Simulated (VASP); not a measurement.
# TlBr (Pm-3m) in VASP: G0W0 quasiparticle levels with r2SCAN

Aim: the G0W0 quasiparticle levels of TlBr with r2SCAN.

All numbers are computed with VASP 6.6.1; they aren't measurements. Logs are shortened: lines on timing, memory, paths and dates and some standing lists are left out, and cuts for length are marked.

## 1. The cell of the first run

The structure is cubic, space group Pm-3m (No. 221). Conventional cell: a = 3.946 Å, b = 3.946 Å, c = 3.946 Å, α = 90.00°, β = 90.00°, γ = 90.00°. Tl (site symmetry m-3m) has 8 Br at 3.42 Å and 6 Tl at 3.95 Å within 4.5 Å. Within 4.5 Å of Br (site symmetry m-3m) lie 8 Tl at 3.42 Å and 6 Br at 3.95 Å.

## 2. G0W0 quasiparticle levels, r2SCAN

The input, POSCAR:

```
TlBr
1.0
    3.9461933087      0.0000000000      0.0000000000
    0.0000000000      3.9461933087      0.0000000000
    0.0000000000      0.0000000000      3.9461933087
Tl Br
1 1
Direct
    0.0000000000      0.0000000000      0.0000000000
    0.5000000000      0.5000000000      0.5000000000
```

The input, INCAR.step1:

```
SYSTEM = TlBr
PREC = Accurate ; ENCUT = 500
EDIFF = 1E-8 ; ISMEAR = 0
SIGMA = 0.01 ; LREAL = .FALSE.
LASPH = .TRUE. ; NELM = 60
ALGO = Normal ; LWAVE = .TRUE.
LCHARG = .FALSE. ; METAGGA = R2SCAN
LMIXTAU = .TRUE.
```

The input, INCAR.step2:

```
SYSTEM = TlBr
PREC = Accurate ; ENCUT = 500
EDIFF = 1E-8 ; ISMEAR = 0
SIGMA = 0.01 ; LREAL = .FALSE.
LASPH = .TRUE. ; NELM = 1
ALGO = Exact ; LWAVE = .TRUE.
LCHARG = .FALSE. ; METAGGA = R2SCAN
LMIXTAU = .TRUE. ; NBANDS = 92
LOPTICS = .TRUE. ; ISTART = 1
```

The input, INCAR.step3:

```
SYSTEM = TlBr
PREC = Accurate ; ENCUT = 500
EDIFF = 1E-8 ; ISMEAR = 0
SIGMA = 0.01 ; LREAL = .FALSE.
LASPH = .TRUE. ; ALGO = EVGW0
LWAVE = .FALSE. ; LCHARG = .FALSE.
METAGGA = R2SCAN ; LMIXTAU = .TRUE.
NELMGW = 1 ; NBANDS = 92
ENCUTGW = 150.0 ; NOMEGA = 96
PRECFOCK = Fast ; ISTART = 1
NBANDSGW = 19 ; OMEGAMAX = 20
```

The input, KPOINTS:

```
Automatic mesh
0
G
  4 4 4
  0 0 0
```

Potentials or basis: VASP PAW PBE potentials, release 64 (Tl_d_GW, Br_GW).

The run is started by

```console
> cat potpaw_PBE.64/Tl_d_GW/POTCAR potpaw_PBE.64/Br_GW/POTCAR > POTCAR
> cp INCAR.step1 INCAR
> mpirun -np 1 vasp_std > vasp.out
> cp INCAR.step2 INCAR
> mpirun -np 1 vasp_std > vasp.out
> cp INCAR.step3 INCAR
> mpirun -np 1 vasp_std > vasp.out
```

OUTCAR:

```text
SYSTEM = TlBr
   PREC = Accurate
   ENCUT = 500
   EDIFF = 1E-8
   ISMEAR = 0
   LREAL = .FALSE.
   LASPH = .TRUE.
   METAGGA = R2SCAN
   NELMGW = 1
   ENCUTGW = 150.0
   PRECFOCK = Fast
   ISTART = 1

 ion  position               nearest neighbor table
   1  0.000  0.000  0.000-
   2  0.500  0.500  0.500-

  LATTYP: Found a simple cubic cell.
 ALAT       =     3.9461933087

  Lattice vectors:

 A1 = (   3.9461933087,   0.0000000000,   0.0000000000)
 A2 = (   0.0000000000,   3.9461933087,   0.0000000000)
 A3 = (   0.0000000000,   0.0000000000,   3.9461933087)

Analysis of symmetry for initial positions (statically):
=====================================================================
 Subroutine PRICEL returns:
 Original cell was already a primitive cell.

 Routine SETGRP: Setting up the symmetry group for a
 simple cubic supercell.

 Subroutine GETGRP returns: Found 48 space group operations
 (whereof 48 operations were pure point group operations)
 out of a pool of 48 trial point group operations.

The static configuration has the point symmetry O_h .

Analysis of symmetry for dynamics (positions and initial velocities):
=====================================================================
 Subroutine PRICEL returns:
 Original cell was already a primitive cell.

 Routine SETGRP: Setting up the symmetry group for a
 simple cubic supercell.

 Subroutine GETGRP returns: Found 48 space group operations
 (whereof 48 operations were pure point group operations)
 out of a pool of 48 trial point group operations.

The dynamic configuration has the point symmetry O_h .

 Subroutine INISYM returns: Found 48 space group operations
 (whereof 48 operations are pure point group operations),
 and found     1 'primitive' translations

----------------------------------------------------------------------------------------

                                     Primitive cell

  volume of cell :      61.4519

  direct lattice vectors                    reciprocal lattice vectors
     3.946193309  0.000000000  0.000000000     0.253408772  0.000000000  0.000000000
     0.000000000  3.946193309  0.000000000     0.000000000  0.253408772  0.000000000
     0.000000000  0.000000000  3.946193309     0.000000000  0.000000000  0.253408772

  length of vectors
     3.946193309  3.946193309  3.946193309     0.253408772  0.253408772  0.253408772

  position of ions in fractional coordinates (direct lattice)
     0.000000000  0.000000000  0.000000000
     0.500000000  0.500000000  0.500000000

  ion indices of the primitive-cell ions
   primitive index   ion index
                 1           1
                 2           2

----------------------------------------------------------------------------------------

 KPOINTS: Automatic mesh

Automatic generation of k-mesh.
 Grid dimensions read from file:
 generate k-points for:    4    4    4

 Generating k-lattice:

  Cartesian coordinates                     Fractional coordinates (reciprocal lattice)
     0.063352193  0.000000000  0.000000000     0.250000000  0.000000000  0.000000000
     0.000000000  0.063352193  0.000000000     0.000000000  0.250000000  0.000000000
     0.000000000  0.000000000  0.063352193     0.000000000  0.000000000  0.250000000

  Length of vectors
     0.063352193  0.063352193  0.063352193

  Shift w.r.t. Gamma in fractional coordinates (k-lattice)
     0.000000000  0.000000000  0.000000000

 Subroutine IBZKPT returns following result:
 ===========================================

 Found     10 irreducible k-points:

 Following reciprocal coordinates:
            Coordinates               Weight
  0.000000  0.000000  0.000000      1.000000
  0.250000  0.000000  0.000000      6.000000
  0.500000  0.000000  0.000000      3.000000
  0.250000  0.250000  0.000000     12.000000
  0.500000  0.250000  0.000000     12.000000
  0.500000  0.500000  0.000000      3.000000
  0.250000  0.250000  0.250000      8.000000
  0.500000  0.250000  0.250000     12.000000
  0.500000  0.500000  0.250000      6.000000
  0.500000  0.500000  0.500000      1.000000
   k-points           NKPTS =     10   k-points in BZ     NKDIM =     64   number of bands    NBANDS=     92
   number of dos      NEDOS =    301   number of ions     NIONS =      2
   total plane-waves  NPLWV =  27000
   dimension x,y,z NGX =    30 NGY =   30 NGZ =   30
   dimension x,y,z NGXF=    60 NGYF=   60 NGZF=   60
   ions per type =               1   1
   NGX,Y,Z   is equivalent  to a cutoff of  12.64, 12.64, 12.64 a.u.
   NGXF,Y,Z  is equivalent  to a cutoff of  25.28, 25.28, 25.28 a.u.
 SYSTEM =  TlBr
   PREC   = accura    normal or accurate (medium, high low for compatibility)
   ISTART =      1    job   : 0-new  1-cont  2-samecut
   ICHARG =      0    charge: 1-file 2-atom 10-const
   ISPIN  =      1    spin polarized calculation?
   LNONCOLLINEAR =      F non collinear calculations
   LSORBIT =      F    spin-orbit coupling
   LASPH  =      T    aspherical Exc in radial PAW
   ENCUT  =  500.0 eV  36.75 Ry    6.06 a.u.   7.19  7.19  7.19*2*pi/ulx,y,z
   NELM   =     60;   NELMIN=  2; NELMDL=  0     # of ELM steps
   EDIFF  = 0.1E-07   stopping-criterion for ELM
   LREAL  =      F    real-space projection
   EDIFFG = 0.1E-06   stopping-criterion for IOM
   NSW    =      0    number of steps for IOM
   IBRION =     -1    ionic relax: 0-MD 1-quasi-New 2-CG
   NFREE  =      0    steps in history (QN), initial steepest desc. (CG)
   ISIF   =      0    stress and relaxation
   ISYM   =      3    0-nonsym 1-usesym 2-fastsym
   POTIM  = 0.5000    time-step for ionic-motion
   TEBEG  =    0.0;   TEEND  =   0.0 temperature during run
   PSTRESS=    0.0 pullay stress
   NELECT =      22.0000    total number of electrons
   NUPDOWN=      -1.0000    fix difference up-down
   EMIN   =  10.00;   EMAX   =-10.00  energy-range for DOS
   EFERMI =   0.00;   METHOD = LEGACY
   ISMEAR =     0;   SIGMA  =   0.01  broadening in eV -4-tet -1-fermi 0-gaus
   EFERMI_NEDOS =   21; number of points for ismear=-14 and -15
   IALGO  =     38    algorithm
   IMIX   =      4    mixing-type and parameters
     AMIX     =   0.40;   BMIX     =  1.00
     AMIX_MAG =   1.60;   BMIX_MAG =  1.00
  volume/ion in A,a.u.               =      30.73       207.35
  Fermi-wavevector in a.u.,A,eV,Ry     =   1.162440  2.196694 18.385114  1.351268
  Thomas-Fermi vector in A             =   2.299001
   LORBIT       =      0    0 simple, 1 ext, 2 COOP (PROOUT), +10 PAW based schemes
   METAGGA = R2SCAN    functional components
   LHFCALC =     T    Hartree Fock is set to
   PRECFOCK=fast      Normal, Fast or Accurate (Low or Medium for compatibility)
   ENCUT4O =  -1.0   cutoff for four orbital integrals eV
   NKREDX  =     1    reduce k-point grid by
   NKREDY  =     1    reduce k-point grid by
   NKREDZ  =     1    reduce k-point grid by
   AEXX    =    1.0000 exact exchange contribution
   HFSCREEN=    0.0000 screening length (either q_TF or 0.3 A-1)
   HFSCREENC=   0.0000 screening length for correlation (either q_TF or 0.3 A-1)
   ENCUTFOCK=  -1.0 apply spherical cutoff to Coloumb kernel
   IVDW    =     0    specifies the selected vdW correction
   LEPSILON=     F    determine dielectric tensor
   LRPA    =     F    only Hartree local field effects (RPA)
   LRPAFORCE           =     F    calculate RPA forces
   ENCUTGW             = 150.0    cutoff for response function in eV
   ENCUTGWSOFT         = 120.0    soft cutoff for Coulomb kernel in GW response function in eV
   ENCUTLF             =  -1.0    cutoff for local field effects
   NELMGW              =     1    number of iterations in solving QP/BSE equation
   NELMHF              =     1    number of iterations in the inner HF iteration
   NKREDLFX            =     1    NKREDLFY  =   1   NKREDLFZ  =   1
 non-spin polarized calculation
 Gauss-broadening in eV      SIGMA  =   0.01
  energy-cutoff  :      500.00
  volume of cell :       61.45
 maximum number of plane-waves:      1596
 NGX is ok and might be reduce to    30
  NGX = 16; NGY = 16; NGZ = 16
   NGX = 15   NGY = 15   NGZ = 15
 maximum number of plane-waves:       280

 QP shifts <psi_nk| G(iteration)W_0 |psi_nk>: iteration 1
 for sc-GW calculations column KS-energies equals QP-energies in previous step
 and V_xc(KS)=  KS-energies - (<T + V_ion + V_H > + <T+V_H+V_ion>^1  + <V_x>^1)

 k-point   1 :       0.0000    0.0000    0.0000
  band No.  KS-energies  QP-energies   sigma(KS)   V_xc(KS)     V^pw_x(r,r')   Z            occupation Imag(sigma)

      1    -127.0610    -136.4403     -27.4512     -14.7727     -34.7149       0.7398       2.0000       0.1027
      2     -13.5704     -13.3754     -14.2828     -14.5416     -21.8886       0.7533       2.0000       1.2823
      3      -9.7061     -11.6967     -19.6139     -16.9650     -23.7137       0.7515       2.0000       0.3427
      4      -9.7061     -11.6967     -19.6139     -16.9650     -23.7137       0.7515       2.0000       0.3427
      5      -9.5103     -11.5323     -19.8729     -17.2079     -23.9977       0.7588       2.0000       0.3630
      6      -9.5103     -11.5323     -19.8729     -17.2079     -23.9977       0.7588       2.0000       0.3630
[... 11 lines left out ...]
     18      15.0050      15.4588      -8.9992      -9.5871      -4.3778       0.7719       0.0000      -0.3170
     19      15.0050      15.4588      -8.9992      -9.5871      -4.3778       0.7719       0.0000      -0.3170

 k-point   2 :       0.2500    0.0000    0.0000
  band No.  KS-energies  QP-energies   sigma(KS)   V_xc(KS)     V^pw_x(r,r')   Z            occupation Imag(sigma)

      1    -127.0611    -136.4335     -27.4512     -14.7729     -34.7149       0.7393       2.0000       0.1028
      2     -13.4432     -13.2320     -14.3705     -14.6713     -21.9685       0.7022       2.0000       1.1941
      3      -9.7006     -11.6948     -19.6261     -16.9760     -23.7250       0.7525       2.0000       0.3405
      4      -9.6359     -11.6314     -19.6774     -17.0337     -23.7764       0.7548       2.0000       0.3519
      5      -9.5435     -11.5538     -19.8163     -17.1573     -23.9525       0.7560       2.0000       0.3756
      6      -9.5435     -11.5538     -19.8163     -17.1573     -23.9525       0.7560       2.0000       0.3756
[... 11 lines left out ...]
     18      14.8316      15.1688      -8.3522      -8.7716      -3.6263       0.8041       0.0000      -0.4376
     19      14.8316      15.1688      -8.3522      -8.7716      -3.6263       0.8041       0.0000      -0.4376
[... 142 lines left out ...]
      1    -127.0612    -136.3691     -27.4510     -14.7737     -34.7147       0.7342       2.0000       0.1028
      2     -13.0777     -12.8500     -14.6954     -15.0409     -22.1895       0.6593       2.0000       1.0345
      3      -9.6079     -11.6031     -19.6993     -17.0492     -23.8504       0.7529       2.0000       0.3858
      4      -9.6079     -11.6031     -19.6993     -17.0492     -23.8504       0.7529       2.0000       0.3858
      5      -9.5773     -11.5466     -19.6869     -17.0727     -23.8502       0.7533       2.0000       0.3882
      6      -9.5419     -11.5478     -19.8097     -17.1642     -23.8978       0.7582       2.0000       0.3526
[... 11 lines left out ...]
     18      16.3346      17.0963      -9.1413     -10.0770      -4.2953       0.8141       0.0000      -0.6306
     19      17.6074      17.7276      -7.7884      -7.9449      -2.7563       0.7679       0.0000      -0.4408

 k-point  10 :       0.5000    0.5000    0.5000
  band No.  KS-energies  QP-energies   sigma(KS)   V_xc(KS)     V^pw_x(r,r')   Z            occupation Imag(sigma)

      1    -127.0613    -136.3390     -27.4509     -14.7738     -34.7146       0.7318       2.0000       0.1029
      2     -12.9673     -12.7136     -14.7398     -15.1264     -22.2236       0.6564       2.0000       1.0081
      3      -9.6575     -11.6501     -19.6057     -16.9625     -23.7740       0.7539       2.0000       0.4039
      4      -9.6575     -11.6501     -19.6057     -16.9625     -23.7740       0.7539       2.0000       0.4039
      5      -9.6575     -11.6501     -19.6057     -16.9625     -23.7740       0.7539       2.0000       0.4039
      6      -9.4563     -11.4710     -19.9245     -17.2799     -24.0084       0.7618       2.0000       0.3584
[... 11 lines left out ...]
     18      18.2559      18.7027      -8.1221      -8.6853      -3.1972       0.7933       0.0000      -0.4908
     19      18.3974      19.0035      -9.6252     -10.3700      -4.4561       0.8138       0.0000      -0.7909
```

Run time: 7.6 min. Hardware: 1 thread of Intel Xeon Platinum 8488C (Sapphire Rapids), shared host; peak memory 0.73 GiB.

What came out:

| Item | Value |
| --- | --- |
| Quasiparticle gap | 2.98 eV |
| Least direct quasiparticle gap | 2.98 eV |
| Band gap of the starting levels on the mesh | 2.23 eV |
| Least direct gap of the starting levels on the mesh | 2.23 eV |

Caveat: the k points lie up to 0.40 Å⁻¹ apart; bands, screening cutoff and mesh are small and nothing is extrapolated, so the quasiparticle values aren't converged; spin-orbit coupling is left out, which moves the levels of the heavy elements.
